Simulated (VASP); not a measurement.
# Sb (Fd-3m) in VASP: single point with PBEsol

Aim: the single point of Sb with PBEsol.

Program: VASP 6.6.1. These are calculated values, not measurements. Logs are shortened: lines on timing, memory, paths and dates and some standing lists are left out, and cuts for length are marked.

## (1) The cell of the first run

It takes space group Fd-3m (No. 227, cubic). The conventional cell has a = 6.180 Å, b = 6.180 Å, c = 6.180 Å, α = 90.00°, β = 90.00°, γ = 90.00°. Sb (site symmetry -43m) has 4 Sb at 2.68 Å within 3.5 Å.

This isn't the form of Sb at room conditions, which is rhombohedral.

## (2) Single point, PBEsol

Contents of INCAR:

```
SYSTEM = Sb
  PREC = Accurate
  ENCUT = 500
  EDIFF = 1E-6
  ISMEAR = -1
  SIGMA = 0.08
  LREAL = .FALSE.
  LASPH = .TRUE.
  NELM = 120
  ALGO = Normal
  ISIF = 2
  LWAVE = .FALSE.
  LCHARG = .TRUE.
  GGA = PS
  LELF = .TRUE.
  LVHAR = .TRUE.
  NBANDS = 12
  GGA_COMPAT = .FALSE.
```

Contents of KPOINTS:

```
regular mesh
0
G
  11 11 11
  0 0 0
```

Contents of POSCAR:

```
Sb
1.0
    0.0000000000      3.0901655907      3.0901655907
    3.0901655907      0.0000000000      3.0901655907
    3.0901655907      3.0901655907      0.0000000000
Sb
2
Direct
   -0.1250000000     -0.1250000000     -0.1250000000
    0.1250000000      0.1250000000      0.1250000000
```

Potentials or basis: VASP PAW PBE potentials, release 64 (Sb).

The run is started by

```
$ cat potpaw_PBE.64/Sb/POTCAR > POTCAR
$ mpirun -np 1 vasp_std > vasp.out
```

OUTCAR:

```text
SYSTEM = Sb
   PREC = Accurate
   ENCUT = 500
   EDIFF = 1E-6
   ISMEAR = -1
   LREAL = .FALSE.
   LASPH = .TRUE.
   NELM = 120
   ISIF = 2
   GGA = PS

 ion  position               nearest neighbor table
   1  0.875  0.875  0.875-   2 2.68   2 2.68   2 2.68   2 2.68
   2  0.125  0.125  0.125-   1 2.68   1 2.68   1 2.68   1 2.68

  LATTYP: Found a face centered cubic cell.
 ALAT       =     6.1803311814

  Lattice vectors:

 A1 = (   0.0000000000,   3.0901655907,   3.0901655907)
 A2 = (   3.0901655907,   0.0000000000,   3.0901655907)
 A3 = (   3.0901655907,   3.0901655907,   0.0000000000)

Analysis of symmetry for initial positions (statically):
=====================================================================
 Subroutine PRICEL returns:
 Original cell was already a primitive cell.

 Routine SETGRP: Setting up the symmetry group for a
 face centered cubic supercell.

 Subroutine GETGRP returns: Found 48 space group operations
 (whereof 12 operations were pure point group operations)
 out of a pool of 48 trial point group operations.

The static configuration has the point symmetry D_3d.
 The point group associated with its full space group is O_h .

Analysis of symmetry for dynamics (positions and initial velocities):
=====================================================================
 Subroutine PRICEL returns:
 Original cell was already a primitive cell.

 Routine SETGRP: Setting up the symmetry group for a
 face centered cubic supercell.

 Subroutine GETGRP returns: Found 48 space group operations
 (whereof 12 operations were pure point group operations)
 out of a pool of 48 trial point group operations.

The dynamic configuration has the point symmetry D_3d.
 The point group associated with its full space group is O_h .

 Subroutine INISYM returns: Found 48 space group operations
 (whereof 12 operations are pure point group operations),
 and found     1 'primitive' translations

----------------------------------------------------------------------------------------

                                     Primitive cell

  volume of cell :      59.0167

  direct lattice vectors                    reciprocal lattice vectors
     0.000000000  3.090165591  3.090165591    -0.161803627  0.161803627  0.161803627
     3.090165591  0.000000000  3.090165591     0.161803627 -0.161803627  0.161803627
     3.090165591  3.090165591  0.000000000     0.161803627  0.161803627 -0.161803627

  length of vectors
[... 92 lines left out ...]
   PSTRESS=    0.0 pullay stress
   NELECT =      10.0000    total number of electrons
   NUPDOWN=      -1.0000    fix difference up-down
   EMIN   =  10.00;   EMAX   =-10.00  energy-range for DOS
   EFERMI =   0.00;   METHOD = LEGACY
   ISMEAR =    -1;   SIGMA  =   0.08  broadening in eV -4-tet -1-fermi 0-gaus
   EFERMI_NEDOS =   21; number of points for ismear=-14 and -15
   IALGO  =     38    algorithm
   IMIX   =      4    mixing-type and parameters
     AMIX     =   0.40;   BMIX     =  1.00
     AMIX_MAG =   1.60;   BMIX_MAG =  1.00
  volume/ion in A,a.u.               =      29.51       199.13
  Fermi-wavevector in a.u.,A,eV,Ry     =   0.905906  1.711914 11.165832  0.820665
  Thomas-Fermi vector in A             =   2.029530
   LORBIT       =      0    0 simple, 1 ext, 2 COOP (PROOUT), +10 PAW based schemes
   GGA     = PS    functional components
   LHFCALC =     F    Hartree Fock is set to
   AEXX    =    0.0000 exact exchange contribution
   IVDW    =     0    specifies the selected vdW correction
   LEPSILON=     F    determine dielectric tensor
   LRPA    =     F    only Hartree local field effects (RPA)
 non-spin polarized calculation
  energy-cutoff  :      500.00
  volume of cell :       59.02
 maximum number of plane-waves:      1510
   NGX = 15   NGY = 15   NGZ = 15

 number of electron      10.0000000 magnetization

 number of electron       9.9999999 magnetization

 Free energy of the ion-electron system (eV)
  ---------------------------------------------------
  ext. energy  EPLUGINS =         0.00000000
  ---------------------------------------------------
  free energy    TOTEN  =        -7.20717725 eV

  energy without entropy =       -7.18555146  energy(sigma->0) =       -7.19636436

 E-fermi :   7.6683     XC(G=0):  -9.5791

 val. band max:        7.6673083615   @ k =   0.2727   0.1818   0.0909
 cond. band min:       7.6691372656   @ k =   0.1818   0.0909   0.0000
 fundamental gap:      0.0018289041
 Fermi energy:         7.6682687573

 k-point     1 :       0.0000    0.0000    0.0000
  band No.  band energies     occupation
      1      -6.4036      2.00000
      2       4.3061      2.00000
      3       5.2716      2.00000
      4       5.2716      2.00000
      5       5.2716      2.00000
      6       7.8790      0.13394
      7       7.8790      0.13394
      8       7.8790      0.13394
      9      11.4053      0.00000
     10      14.2207      0.00000
     11      14.2207      0.00000
     12      15.1079      0.00000
[... 331 lines left out ...]
 k-point    24 :      -0.1818    0.1818    0.0000
  band No.  band energies     occupation
      1      -5.5286      2.00000
      2       0.3074      2.00000
      3       3.0327      2.00000
      4       4.5512      2.00000
      5       6.9259      1.99981
      6       8.9153      0.00000
      7       9.0962      0.00000
      8      10.1663      0.00000
      9      12.4978      0.00000
     10      14.0563      0.00000
     11      14.2223      0.00000
     12      16.1564      0.00000

 [... further k-points ...]

------------------------ aborting loop because EDIFF is reached ----------------------------------------

  FORCE on cell =-STRESS in cart. coord.  units (eV):
  Direction    XX          YY          ZZ          XY          YZ          ZX
  --------------------------------------------------------------------------------------
  -------------------------------------------------------------------------------------
  Total        7.9506694      7.9506694      7.9506694      0.0000000      0.0000000      0.0000000
  in kB      215.8435261    215.8435261    215.8435261      0.0000000      0.0000000      0.0000000
  external PRESSURE =     215.8435261 kB  Pullay stress =       0.0000000 kB

 VOLUME and BASIS-vectors are now :
 -----------------------------------------------------------------------------
  energy-cutoff  :      500.00
  volume of cell :       59.02
      direct lattice vectors                 reciprocal lattice vectors
     0.000000000  3.090165591  3.090165591    -0.161803627  0.161803627  0.161803627
     3.090165591  0.000000000  3.090165591     0.161803627 -0.161803627  0.161803627
     3.090165591  3.090165591  0.000000000     0.161803627  0.161803627 -0.161803627

 POSITION                                       TOTAL-FORCE (eV/Angst)
 -----------------------------------------------------------------------------------
      5.40779      5.40779      5.40779        -0.000000      0.000000      0.000000
      0.77254      0.77254      0.77254         0.000000     -0.000000     -0.000000
 -----------------------------------------------------------------------------------
    total drift:                                0.000000      0.000000     -0.000000

  FREE ENERGIE OF THE ION-ELECTRON SYSTEM (eV)
  ---------------------------------------------------
  free  energy   TOTEN  =        -7.2071772520 eV

  energy  without entropy=       -7.1855514623  energy(sigma->0) =       -7.19636436
```

stdout:

```text
POSCAR found type information on POSCAR Sb
 POSCAR found :  1 types and       2 ions
 scaLAPACK will be used
 -----------------------------------------------------------------------------
|                                                                             |
|                                                                             |
|     You enforced a specific xc type in the INCAR file but a different       |
|     I HOPE YOU KNOW WHAT YOU ARE DOING!                                     |
|                                                                             |
 -----------------------------------------------------------------------------

 LDA part: xc-table for (Slater+PW92), standard interpolation
 POSCAR, INCAR and KPOINTS ok, starting setup
 FFT: planning ... GRIDC
 FFT: planning ... GRID_SOFT
 FFT: planning ... GRID
 WAVECAR not read
 entering main loop
```

Wall time 18 s (1 thread of Intel Xeon 8481C, shared host); peak memory 0.18 GiB.

Results:

```
Free energy            : -7.2072 eV
Pressure               : 21.6 GPa
Band gap on the k mesh : zero (bands 5 and 6 overlap by 1.68 eV)
```

Caveat: the cell stands under pressure; the PAW data sets were made with another functional, which shifts forces and pressure a little; spin-orbit coupling is left out, which moves the levels of the heavy elements.
